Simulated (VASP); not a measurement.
# NaI (rock salt type) (Fm-3m) in VASP: further runs, part 2 of 2

VASP 6.6.1. The steps go on from the part before.

## 4. Single point, HSE06

This run uses another cell than the first one, of 32.02 Å³/atom.

Input file POSCAR:

```
NaI
1.0
    0.0000000000      3.1755025176      3.1755025176
    3.1755025176      0.0000000000      3.1755025176
    3.1755025176      3.1755025176      0.0000000000
Na I
1 1
Direct
    0.0000000000      0.0000000000      0.0000000000
    0.5000000000      0.5000000000      0.5000000000
```

Input file INCAR.step1:

```
SYSTEM = NaI
ALGO = Normal ; EDIFF = 1E-5
ENCUT = 520 ; GGA = PE
ISIF = 2 ; ISMEAR = -1
LASPH = .True. ; LCHARG = .False.
LREAL = .False. ; LWAVE = .True.
NBANDS = 14 ; NELM = 80
PREC = Accurate ; SIGMA = 0.05
```

Input file INCAR.step2:

```
SYSTEM = NaI
ALGO = Normal ; EDIFF = 1E-7
ENCUT = 520 ; GGA = PE
HFSCREEN = 0.2079 ; ISIF = 2
ISMEAR = -1 ; ISTART = 1
LASPH = .True. ; LCHARG = .False.
LHFCALC = .True. ; LREAL = .False.
LWAVE = .False. ; NBANDS = 14
NELM = 80 ; PREC = Accurate
PRECFOCK = Normal ; SIGMA = 0.05
```

Input file KPOINTS:

```
k-points
0
Gamma
  4 4 4
  0 0 0
```

Potentials or basis: VASP PAW PBE potentials, release 64 (Na_pv, I).

Started as:

```bash
$ cat potpaw_PBE.64/Na_pv/POTCAR potpaw_PBE.64/I/POTCAR > POTCAR
$ cp INCAR.step1 INCAR
$ mpirun -np 1 vasp_std > vasp.out
$ cp INCAR.step2 INCAR
$ mpirun -np 1 vasp_std > vasp.out
```

OUTCAR:

```text
SYSTEM = NaI
   EDIFF = 1E-7
   ENCUT = 520
   GGA = PE
   HFSCREEN = 0.2079
   ISIF = 2
   ISMEAR = -1
   ISTART = 1
   LASPH = .True.
   LHFCALC = .True.
   LREAL = .False.
   NELM = 80
   PREC = Accurate
   PRECFOCK = Normal

 ion  position               nearest neighbor table
   1  0.000  0.000  0.000-   2 3.18   2 3.18   2 3.18   2 3.18   2 3.18   2 3.18
   2  0.500  0.500  0.500-   1 3.18   1 3.18   1 3.18   1 3.18   1 3.18   1 3.18

  LATTYP: Found a face centered cubic cell.
 ALAT       =     6.3510050352

  Lattice vectors:

 A1 = (   0.0000000000,   3.1755025176,   3.1755025176)
 A2 = (   3.1755025176,   0.0000000000,   3.1755025176)
 A3 = (   3.1755025176,   3.1755025176,   0.0000000000)

Analysis of symmetry for initial positions (statically):
=====================================================================
 Subroutine PRICEL returns:
 Original cell was already a primitive cell.

 Routine SETGRP: Setting up the symmetry group for a
 face centered cubic supercell.

 Subroutine GETGRP returns: Found 48 space group operations
 (whereof 48 operations were pure point group operations)
 out of a pool of 48 trial point group operations.

The static configuration has the point symmetry O_h .

Analysis of symmetry for dynamics (positions and initial velocities):
=====================================================================
 Subroutine PRICEL returns:
 Original cell was already a primitive cell.

 Routine SETGRP: Setting up the symmetry group for a
 face centered cubic supercell.

 Subroutine GETGRP returns: Found 48 space group operations
 (whereof 48 operations were pure point group operations)
 out of a pool of 48 trial point group operations.

The dynamic configuration has the point symmetry O_h .

 Subroutine INISYM returns: Found 48 space group operations
 (whereof 48 operations are pure point group operations),
 and found     1 'primitive' translations

----------------------------------------------------------------------------------------
[... 113 lines left out ...]
   LEPSILON=     F    determine dielectric tensor
   LRPA    =     F    only Hartree local field effects (RPA)
 non-spin polarized calculation
  energy-cutoff  :      520.00
  volume of cell :       64.04
 maximum number of plane-waves:      1759
 NGX is ok and might be reduce to    36

 number of electron      14.0000004 magnetization

 Free energy of the ion-electron system (eV)
  ---------------------------------------------------
  ext. energy  EPLUGINS =         0.00000000
  ---------------------------------------------------
  free energy    TOTEN  =        -6.23980431 eV

  energy without entropy =       -6.23980431  energy(sigma->0) =       -6.23980431

 E-fermi :   1.6445     XC(G=0):  -6.6426

 val. band max:        0.5075426478   @ k =   0.0000   0.0000   0.0000
 cond. band min:       5.3309176888   @ k =   0.0000   0.0000   0.0000
 fundamental gap:      4.8233750410
 Fermi energy:         1.6445200525

 k-point     1 :       0.0000    0.0000    0.0000
  band No.  band energies     occupation
      1     -24.2283      2.00000
      2     -24.2283      2.00000
      3     -24.2283      2.00000
      4     -11.6223      2.00000
      5       0.5075      2.00000
      6       0.5075      2.00000
      7       0.5075      2.00000
      8       5.3309      0.00000
      9       9.5204      0.00000
     10       9.5204      0.00000
     11       9.5204      0.00000
     12      11.5604      0.00000
     13      11.5604      0.00000
     14      12.0935      0.00000
[... 105 lines left out ...]
      1     -24.2320      2.00000
      2     -24.2320      2.00000
      3     -24.2305      2.00000
      4     -11.0858      2.00000
      5      -1.1630      2.00000
      6      -1.1630      2.00000
      7      -0.5813      2.00000
      8       7.5590      0.00000
      9       9.1184      0.00000
     10       9.1184      0.00000
     11       9.7150      0.00000
     12      14.1497      0.00000
     13      14.1497      0.00000
     14      14.9217      0.00000

------------------------ aborting loop because EDIFF is reached ----------------------------------------

  FORCE on cell =-STRESS in cart. coord.  units (eV):
  Direction    XX          YY          ZZ          XY          YZ          ZX
  --------------------------------------------------------------------------------------
  -------------------------------------------------------------------------------------
  Total        0.4997724      0.4997724      0.4997724     -0.0000000     -0.0000000     -0.0000000
  in kB       12.5030361     12.5030361     12.5030361     -0.0000000     -0.0000000     -0.0000000
  external PRESSURE =      12.5030361 kB  Pullay stress =       0.0000000 kB

 VOLUME and BASIS-vectors are now :
 -----------------------------------------------------------------------------
  energy-cutoff  :      520.00
  volume of cell :       64.04
      direct lattice vectors                 reciprocal lattice vectors
     0.000000000  3.175502518  3.175502518    -0.157455394  0.157455394  0.157455394
     3.175502518  0.000000000  3.175502518     0.157455394 -0.157455394  0.157455394
     3.175502518  3.175502518  0.000000000     0.157455394  0.157455394 -0.157455394

 POSITION                                       TOTAL-FORCE (eV/Angst)
 -----------------------------------------------------------------------------------
      0.00000      0.00000      0.00000        -0.000000     -0.000000     -0.000000
      3.17550      3.17550      3.17550         0.000000      0.000000      0.000000
 -----------------------------------------------------------------------------------
    total drift:                               -0.000001     -0.000001     -0.000001

  FREE ENERGIE OF THE ION-ELECTRON SYSTEM (eV)
  ---------------------------------------------------
  free  energy   TOTEN  =        -6.2398043108 eV

  energy  without entropy=       -6.2398043108  energy(sigma->0) =       -6.23980431
```

OSZICAR.step1:

```text
N       E                     dE             d eps       ncg     rms          rms(c)
DAV:   1     0.860534921618E+02    0.86053E+02   -0.67136E+03   224   0.910E+02
DAV:   2     0.134503805724E+01   -0.84708E+02   -0.79050E+02   236   0.219E+02
DAV:   3    -0.526217517808E+01   -0.66072E+01   -0.65714E+01   296   0.603E+01
DAV:   4    -0.541257351254E+01   -0.15040E+00   -0.15037E+00   264   0.938E+00
DAV:   5    -0.541747874563E+01   -0.49052E-02   -0.49052E-02   318   0.165E+00    0.167E+00
DAV:   6    -0.536136856224E+01    0.56110E-01   -0.62111E-02   248   0.149E+00    0.115E+00
DAV:   7    -0.535345314867E+01    0.79154E-02   -0.60232E-02   260   0.130E+00    0.617E-01
DAV:   8    -0.535532056231E+01   -0.18674E-02   -0.47824E-03   242   0.566E-01    0.188E-01
DAV:   9    -0.535528796152E+01    0.32601E-04   -0.22099E-04   290   0.133E-01    0.330E-02
DAV:  10    -0.535530246996E+01   -0.14508E-04   -0.32872E-05   266   0.597E-02    0.104E-02
DAV:  11    -0.535530338990E+01   -0.91994E-06   -0.38369E-06   228   0.205E-02
   1 F= -.53553034E+01 E0= -.53553034E+01  d E =-.872324E-10
```

It took 4.1 min on 1 thread of Intel Xeon 6975P-C (Granite Rapids), shared host; peak memory 0.3 GiB.

What came out:

| Item | Value |
| --- | --- |
| Free energy | -6.2398 eV |
| Pressure | 1.3 GPa |
| Band gap on the k mesh | 4.82 eV |

Levels at points of the mesh, in eV from the valence-band top:
| k point | band 4 | band 5 | band 6 | band 7 | band 8 | band 9 | band 10 | band 11 |
| --- | --- | --- | --- | --- | --- | --- | --- | --- |
| (0.00, 0.00, 0.00) | -12.13 | 0.00 | 0.00 | 0.00 | 4.82 | 9.01 | 9.01 | 9.01 |
| (0.50, 0.00, 0.00) | -11.71 | -2.56 | -0.34 | -0.34 | 6.09 | 8.59 | 8.59 | 10.48 |
| (0.50, 0.50, 0.00) | -11.60 | -2.26 | -0.89 | -0.89 | 5.57 | 6.40 | 11.48 | 12.98 |

Caveat: the k points lie up to 0.43 Å⁻¹ apart; the PAW data sets were made with another functional, which shifts forces and pressure a little; spin-orbit coupling is left out, which moves the levels of the heavy elements.

## 5. Single point, HSE06

This run uses another cell than the first one, of 32.02 Å³/atom.

POSCAR is that of step 4.

Input file INCAR.step1:

```
PREC     = Accurate       # precision mode
ENCUT    = 520            # plane-wave cutoff, eV
EDIFF    = 1E-5           # SCF threshold, eV
ISMEAR   = -1             # smearing method
SIGMA    = 0.05           # smearing width, eV
LREAL    = False          # projectors in reciprocal space
LASPH    = True           # aspherical terms in the spheres
NELM     = 80             # most SCF steps
ALGO     = Normal         # electronic algorithm
ISIF     = 2              # what is computed and relaxed
LWAVE    = True           # write WAVECAR
LCHARG   = False          # write CHGCAR
NBANDS   = 14             # bands
GGA      = PE             # functional
```

Input file INCAR.step2:

```
PREC     = Accurate       # precision mode
ENCUT    = 520            # plane-wave cutoff, eV
EDIFF    = 1E-6           # SCF threshold, eV
ISMEAR   = -1             # smearing method
SIGMA    = 0.05           # smearing width, eV
LREAL    = False          # projectors in reciprocal space
LASPH    = True           # aspherical terms in the spheres
NELM     = 80             # most SCF steps
ALGO     = Normal         # electronic algorithm
ISIF     = 2              # what is computed and relaxed
LWAVE    = False          # write WAVECAR
LCHARG   = False          # write CHGCAR
GGA      = PE             # functional
LHFCALC  = True           # exact exchange
HFSCREEN = 0.2079         # screening, 1/A
PRECFOCK = Normal       
NBANDS   = 14             # bands
ISTART   = 1
```

Input file KPOINTS:

```
regular mesh
0
Gamma
  4 4 4
```

Started as:

```bash
$ cat potpaw_PBE.64/Na_pv/POTCAR potpaw_PBE.64/I/POTCAR > POTCAR
$ cp INCAR.step1 INCAR
$ mpirun -np 1 vasp_std > vasp.out
$ cp INCAR.step2 INCAR
$ mpirun -np 1 vasp_std > vasp.out
```

Wall time 3.4 min (1 thread of Intel Xeon 6975P-C (Granite Rapids), shared host); peak memory 0.31 GiB.

It converged, with:

```yaml
Free_energy: -6.2398 eV
Pressure: 1.2 GPa
Band_gap_on_the_k_mesh: 4.82 eV
```

Levels at points of the mesh, in eV from the valence-band top:
| k point | band 3 | band 4 | band 5 | band 6 | band 7 | band 8 | band 9 | band 10 | band 11 | band 12 |
| --- | --- | --- | --- | --- | --- | --- | --- | --- | --- | --- |
| (0.00, 0.00, 0.00) | -24.73 | -12.13 | 0.00 | 0.00 | 0.00 | 4.82 | 9.01 | 9.01 | 9.01 | 11.05 |
| (0.50, 0.00, 0.00) | -24.74 | -11.71 | -2.56 | -0.34 | -0.34 | 6.09 | 8.59 | 8.59 | 10.48 | 11.64 |
| (0.50, 0.50, 0.00) | -24.74 | -11.60 | -2.26 | -0.89 | -0.89 | 5.57 | 6.40 | 11.48 | 12.98 | 12.98 |

Caveat: the k points lie up to 0.43 Å⁻¹ apart; the PAW data sets were made with another functional, which shifts forces and pressure a little; spin-orbit coupling is left out, which moves the levels of the heavy elements.
